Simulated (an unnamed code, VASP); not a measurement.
## One calculation of Ga4AsP3, two programs

```
Ga P As
1.0
     5.56017    0.00000    0.00000
     0.00000    5.56017    0.00000
     0.00000    0.00000    5.56017
Ga P As
4 3 1
Direct
  0.74586 0.74586 0.74586
  0.74586 0.25414 0.25414
  0.25414 0.74586 0.25414
  0.25414 0.25414 0.74586
  0.50000 0.50000 0.00000
  0.50000 0.00000 0.50000
  0.00000 0.50000 0.50000
  0.00000 0.00000 0.00000
```

Alike in both runs: functional PBE; k mesh 4 × 4 × 4; occupations gaussian, width 0.1 eV; no spin polarisation.

The unnamed code relaxed the structure, and its values are those at the end. VASP's run is a single point on that final structure, the one shown.

|  | VASP | unnamed code |
| --- | --- | --- |
| version | VASP 6.6.1 | unnamed code |
| potentials or method | VASP PAW PBE potentials, release 64 (Ga_d, P, As) | scalar-relativistic, plane waves, PAW |
| plane-wave cutoff (eV) | 520 | 420 |
| valence electrons in the cell | 72 | 82 |

VASP gave:

```
gap on the k mesh at the Fermi level (eV) : 1.18
least direct gap on the mesh (eV)         : 1.18
pressure (GPa)                            : 0.2
rms of the force components (eV/Å)        : 0.023
```

Question: Estimate the unnamed code's values.

Answer: gap on the k mesh at the Fermi level (eV): 1.19; least direct gap on the mesh (eV): 1.19; pressure (GPa): 0.2; rms of the force components (eV/Å): 0.017.

VASP's potentials hold 72 valence electrons a cell and the unnamed code's 82, so a difference there can come from the potentials and not from the codes.

How long it took:

- unnamed code: 17 s of wall time on 1 thread of an Intel Xeon 6975P-C (Granite Rapids), started by `dft run input.yaml --threads 1 --pin off --max-ram 2560MiB --backend cpu --events-out ev --progress --plain --runs-dir out`.

Each time is that of a single run on a host shared with other jobs, which can slow it. The unnamed code's time covers its whole relaxation, of 4 steps. The unnamed code was a development build.
